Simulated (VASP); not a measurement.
# Co3Ge (P6_3/mmc) in VASP: single point with PBE

Aim: the single point of Co3Ge with PBE.

Program: VASP 6.6.1. These are calculated values, not measurements. Logs are shortened: lines on timing, memory, paths and dates and some standing lists are left out, and cuts for length are marked.

## Step 1: The cell of the first run

Symmetry: P6_3/mmc, No. 194, hexagonal system. The conventional cell has a = 5.048 Å, b = 5.048 Å, c = 4.123 Å, α = 90.00°, β = 90.00°, γ = 120.00°. Within 3.2 Å of Co (site symmetry mm2) lie 8 Co at 2.44 to 2.61 Å and 4 Ge at 2.52 to 2.55 Å. Ge (site symmetry -6m2) has 12 Co at 2.52 to 2.55 Å within 3.3 Å.

## Step 2: Single point, PBE, collinear spin, ferromagnetic start

INCAR reads:

```
PREC = Accurate ; ENCUT = 600
EDIFF = 1E-6 ; ISMEAR = 0
SIGMA = 0.1 ; LREAL = F
LASPH = T ; NELM = 200
ALGO = Normal ; ISIF = 2
LWAVE = F ; LCHARG = F
ISPIN = 2 ; MAGMOM = 3 3 3 3 3 3 0 0
LORBIT = 11 ; LMAXMIX = 4
GGA = PE ; NBANDS = 55
GGA_COMPAT = F
```

KPOINTS reads:

```
Automatic mesh
0
Gamma
  6 6 4
```

POSCAR reads:

```
Co3Ge
1.0
    5.0478089500      0.0000000000      0.0000000000
   -2.5239044800      4.3715307900      0.0000000000
    0.0000000000      0.0000000000      4.1230120700
Co Ge
6 2
Direct
    0.8390000000      0.6780000000      0.2500000000
    0.1610000000      0.8390000000      0.7500000000
    0.3220000000      0.1610000000      0.2500000000
    0.1610000000      0.3220000000      0.7500000000
    0.8390000000      0.1610000000      0.2500000000
    0.6780000000      0.8390000000      0.7500000000
    0.3333333300      0.6666666700      0.2500000000
    0.6666666700      0.3333333300      0.7500000000
```

Potentials or basis: VASP PAW PBE potentials, release 64 (Co, Ge_d).

Command:

```bash
> cat potpaw_PBE.64/Co/POTCAR potpaw_PBE.64/Ge_d/POTCAR > POTCAR
> mpirun -np 1 vasp_std > vasp.out
```

OUTCAR:

```text
PREC = Accurate
   ENCUT = 600
   EDIFF = 1E-6
   ISMEAR = 0
   LREAL = F
   LASPH = T
   NELM = 200
   ISIF = 2
   ISPIN = 2
   LORBIT = 11
   GGA = PE

 ion  position               nearest neighbor table
   1  0.839  0.678  0.250-   3 2.44   5 2.44   2 2.50   2 2.50   6 2.50   6 2.50   7 2.52   7 2.52
                             8 2.55   8 2.55   3 2.61   5 2.61
   2  0.161  0.839  0.750-   6 2.44   4 2.44   1 2.50   1 2.50   3 2.50   3 2.50   8 2.52   8 2.52
                             7 2.55   7 2.55   6 2.61   4 2.61
   3  0.322  0.161  0.250-   5 2.44   1 2.44   4 2.50   4 2.50   2 2.50   2 2.50   7 2.52   7 2.52
                             8 2.55   8 2.55   5 2.61   1 2.61
   4  0.161  0.322  0.750-   6 2.44   2 2.44   5 2.50   5 2.50   3 2.50   3 2.50   8 2.52   8 2.52
                             7 2.55   7 2.55   6 2.61   2 2.61
   5  0.839  0.161  0.250-   3 2.44   1 2.44   4 2.50   4 2.50   6 2.50   6 2.50   7 2.52   7 2.52
                             8 2.55   8 2.55   3 2.61   1 2.61
   6  0.678  0.839  0.750-   2 2.44   4 2.44   1 2.50   1 2.50   5 2.50   5 2.50   8 2.52   8 2.52
                             7 2.55   7 2.55   2 2.61   4 2.61
   7  0.333  0.667  0.250-   1 2.52   3 2.52   5 2.52   5 2.52   1 2.52   3 2.52   2 2.55   2 2.55
                             6 2.55   6 2.55   4 2.55   4 2.55
   8  0.667  0.333  0.750-   4 2.52   6 2.52   2 2.52   2 2.52   4 2.52   6 2.52   5 2.55   5 2.55
                             3 2.55   3 2.55   1 2.55   1 2.55

  LATTYP: Found a hexagonal cell.
 ALAT       =     5.0478089500
 C/A-ratio  =     0.8167924164

  Lattice vectors:

 A1 = (   5.0478089500,   0.0000000000,   0.0000000000)
 A2 = (  -2.5239044800,   4.3715307900,   0.0000000000)
 A3 = (   0.0000000000,   0.0000000000,   4.1230120700)

Analysis of symmetry for initial positions (statically):
=====================================================================
 Subroutine PRICEL returns:
 Original cell was already a primitive cell.

 Routine SETGRP: Setting up the symmetry group for a
 hexagonal supercell.

 Subroutine GETGRP returns: Found 24 space group operations
 (whereof 12 operations were pure point group operations)
 out of a pool of 24 trial point group operations.

The static configuration has the point symmetry D_3d.
 The point group associated with its full space group is D_6h.

Analysis of symmetry for dynamics (positions and initial velocities):
=====================================================================
 Subroutine PRICEL returns:
 Original cell was already a primitive cell.

 Routine SETGRP: Setting up the symmetry group for a
 hexagonal supercell.

 Subroutine GETGRP returns: Found 24 space group operations
 (whereof 12 operations were pure point group operations)
 out of a pool of 24 trial point group operations.

The dynamic configuration has the point symmetry D_3d.
 The point group associated with its full space group is D_6h.

Analysis of structural, dynamic, and magnetic symmetry:
=====================================================================
 Subroutine PRICEL returns:
 Original cell was already a primitive cell.

 Routine SETGRP: Setting up the symmetry group for a
 hexagonal supercell.

 Subroutine GETGRP returns: Found 24 space group operations
 (whereof 12 operations were pure point group operations)
 out of a pool of 24 trial point group operations.

The overall configuration has the point symmetry D_3d.
 The point group associated with its full space group is D_6h.

 Subroutine INISYM returns: Found 24 space group operations
 (whereof 12 operations are pure point group operations),
 and found     1 'primitive' translations

----------------------------------------------------------------------------------------

                                     Primitive cell

  volume of cell :      90.9811
[... 77 lines left out ...]
  0.333333  0.166667  0.500000     12.000000
  0.333333  0.333333  0.500000      2.000000
   k-points           NKPTS =     21   k-points in BZ     NKDIM =     21   number of bands    NBANDS=     55
   number of dos      NEDOS =    301   number of ions     NIONS =      8
   total plane-waves  NPLWV =  57600
   dimension x,y,z NGX =    40 NGY =   40 NGZ =   36
   dimension x,y,z NGXF=    80 NGYF=   80 NGZF=   72
   ions per type =               6   2
   NGX,Y,Z   is equivalent  to a cutoff of  13.17, 13.17, 14.52 a.u.
   NGXF,Y,Z  is equivalent  to a cutoff of  26.35, 26.35, 29.03 a.u.
 SYSTEM =  unknown system
   PREC   = accura    normal or accurate (medium, high low for compatibility)
   ISTART =      0    job   : 0-new  1-cont  2-samecut
   ICHARG =      2    charge: 1-file 2-atom 10-const
   ISPIN  =      2    spin polarized calculation?
   LNONCOLLINEAR =      F non collinear calculations
   LSORBIT =      F    spin-orbit coupling
   LASPH  =      T    aspherical Exc in radial PAW
   ENCUT  =  600.0 eV  44.10 Ry    6.64 a.u.  10.08 10.08  8.23*2*pi/ulx,y,z
   NELM   =    200;   NELMIN=  2; NELMDL= -5     # of ELM steps
   EDIFF  = 0.1E-05   stopping-criterion for ELM
   LREAL  =      F    real-space projection
   EDIFFG = 0.1E-04   stopping-criterion for IOM
   NSW    =      0    number of steps for IOM
   IBRION =     -1    ionic relax: 0-MD 1-quasi-New 2-CG
   NFREE  =      0    steps in history (QN), initial steepest desc. (CG)
   ISIF   =      2    stress and relaxation
   ISYM   =      2    0-nonsym 1-usesym 2-fastsym
   POTIM  = 0.5000    time-step for ionic-motion
   TEBEG  =    0.0;   TEEND  =   0.0 temperature during run
   PSTRESS=    0.0 pullay stress
   NELECT =      82.0000    total number of electrons
   NUPDOWN=      -1.0000    fix difference up-down
   EMIN   =  10.00;   EMAX   =-10.00  energy-range for DOS
   EFERMI =   0.00;   METHOD = LEGACY
   ISMEAR =     0;   SIGMA  =   0.10  broadening in eV -4-tet -1-fermi 0-gaus
   EFERMI_NEDOS =   21; number of points for ismear=-14 and -15
   IALGO  =     38    algorithm
   IMIX   =      4    mixing-type and parameters
     AMIX     =   0.40;   BMIX     =  1.00
     AMIX_MAG =   1.60;   BMIX_MAG =  1.00
  volume/ion in A,a.u.               =      11.37        76.75
  Fermi-wavevector in a.u.,A,eV,Ry     =   1.581354  2.988326 34.023823  2.500680
  Thomas-Fermi vector in A             =   2.681442
   LORBIT       =     11    0 simple, 1 ext, 2 COOP (PROOUT), +10 PAW based schemes
   GGA     = PE    functional components
   LHFCALC =     F    Hartree Fock is set to
   AEXX    =    0.0000 exact exchange contribution
   IVDW    =     0    specifies the selected vdW correction
   LEPSILON=     F    determine dielectric tensor
   LRPA    =     F    only Hartree local field effects (RPA)
 spin polarized calculation
 Gauss-broadening in eV      SIGMA  =   0.10
  energy-cutoff  :      600.00
  volume of cell :       90.98
 maximum number of plane-waves:      3048
   NGX = 21   NGY = 21   NGZ = 17

 number of electron      82.0000021 magnetization      10.9193127

 number of electron      82.0000024 magnetization       6.4339652

 Free energy of the ion-electron system (eV)
  ---------------------------------------------------
  ext. energy  EPLUGINS =         0.00000000
  ---------------------------------------------------
  free energy    TOTEN  =       -51.64378521 eV

  energy without entropy =      -51.57308485  energy(sigma->0) =      -51.60843503

 E-fermi :  10.5889     XC(G=0): -13.3757

 val. band max:       10.5874254872   @ k =   0.1667   0.1667   0.0000
 cond. band min:      10.5929653517   @ k =   0.3333   0.0000   0.2500
 fundamental gap:      0.0055398646
 Fermi energy:        10.5889333093

 spin component 1

 k-point     1 :       0.0000    0.0000    0.0000
  band No.  band energies     occupation
      1     -14.0750      1.00000
      2     -14.0715      1.00000
      3     -14.0715      1.00000
      4     -14.0708      1.00000
      5     -14.0708      1.00000
      6     -14.0674      1.00000
[... 1165 lines left out ...]
     52      15.3956      0.00000
     53      19.7014      0.00000
 Fermi energy:        10.5889333093

 spin component 2

 k-point     1 :       0.0000    0.0000    0.0000
  band No.  band energies     occupation
      1     -14.0878      1.00000
      2     -14.0866      1.00000
      3     -14.0866      1.00000
      4     -14.0824      1.00000
      5     -14.0824      1.00000
      6     -14.0823      1.00000
[... 1165 lines left out ...]
     52      15.6780      0.00000
     53      19.8312      0.00000
 [bands above 53 left out]

------------------------ aborting loop because EDIFF is reached ----------------------------------------

  FORCE on cell =-STRESS in cart. coord.  units (eV):
  Direction    XX          YY          ZZ          XY          YZ          ZX
  --------------------------------------------------------------------------------------
  -------------------------------------------------------------------------------------
  Total        0.8879427      0.8879427     -0.9071800     -0.0000000      0.0000000      0.0000000
  in kB       15.6366765     15.6366766    -15.9754453     -0.0000000      0.0000000      0.0000000
  external PRESSURE =       5.0993026 kB  Pullay stress =       0.0000000 kB

 VOLUME and BASIS-vectors are now :
 -----------------------------------------------------------------------------
  energy-cutoff  :      600.00
  volume of cell :       90.98
      direct lattice vectors                 reciprocal lattice vectors
     5.047808950  0.000000000  0.000000000     0.198105754  0.114376411  0.000000000
    -2.523904480  4.371530790  0.000000000     0.000000000  0.228752821  0.000000000
     0.000000000  0.000000000  4.123012070     0.000000000  0.000000000  0.242541128

 POSITION                                       TOTAL-FORCE (eV/Angst)
 -----------------------------------------------------------------------------------
      2.52390      2.96390      1.03075         0.000000     -0.695757      0.000000
     -1.30486      3.66771      3.09226         0.602543     -0.347879     -0.000000
      1.21905      0.70382      1.03075         0.602543      0.347879      0.000000
     -0.00000      1.40763      3.09226        -0.000000      0.695757     -0.000000
      3.82876      0.70382      1.03075        -0.602543      0.347879      0.000000
      1.30486      3.66771      3.09226        -0.602543     -0.347879     -0.000000
     -0.00000      2.91435      1.03075        -0.000000     -0.000000      0.000000
      2.52390      1.45718      3.09226        -0.000000      0.000000      0.000000
 -----------------------------------------------------------------------------------
    total drift:                               -0.000003      0.000002      0.000000

  FREE ENERGIE OF THE ION-ELECTRON SYSTEM (eV)
  ---------------------------------------------------
  free  energy   TOTEN  =       -51.6437852102 eV

  energy  without entropy=      -51.5730848461  energy(sigma->0) =      -51.60843503

 total charge

# of ion       s       p       d       tot
------------------------------------------
    1        0.442   0.509   7.379   8.330
    2        0.442   0.509   7.379   8.330
    3        0.442   0.509   7.379   8.330
    4        0.442   0.509   7.379   8.330
    5        0.442   0.509   7.379   8.330
    6        0.442   0.509   7.379   8.330
    7        1.070   1.269  10.127  12.466
    8        1.070   1.269  10.127  12.466
--------------------------------------------------
tot          4.794   5.591  64.529  74.914

 magnetization (x)

# of ion       s       p       d       tot
------------------------------------------
    1       -0.002  -0.010   1.122   1.110
    2       -0.002  -0.010   1.122   1.110
    3       -0.002  -0.010   1.122   1.110
    4       -0.002  -0.010   1.122   1.110
    5       -0.002  -0.010   1.122   1.110
    6       -0.002  -0.010   1.122   1.110
    7       -0.002  -0.063  -0.009  -0.074
    8       -0.002  -0.063  -0.009  -0.074
--------------------------------------------------
tot         -0.018  -0.186   6.714   6.510
```

Wall time 8 min (1 thread of Intel Xeon 8259CL, shared host); peak memory 0.39 GiB.

Results:

```yaml
Free_energy: -51.6438 eV
Pressure: 0.5 GPa
Largest_force: 0.696 eV/Å
Net_moment: 6.43 μB per cell
Site_moments: Co +1.11; Ge -0.07 μB
Valence_electrons_inside_the_program's_atomic_spheres: Co 8.33; Ge 12.47
```

Forces on the atoms (eV/Å):
```
Co   0.000 -0.696  0.000
Co   0.603 -0.348  0.000
Co   0.603  0.348  0.000
Co   0.000  0.696  0.000
Co  -0.603  0.348  0.000
Co  -0.603 -0.348  0.000
Ge   0.000  0.000  0.000
Ge   0.000  0.000  0.000
```

Caveat: the k points lie up to 0.38 Å⁻¹ apart.
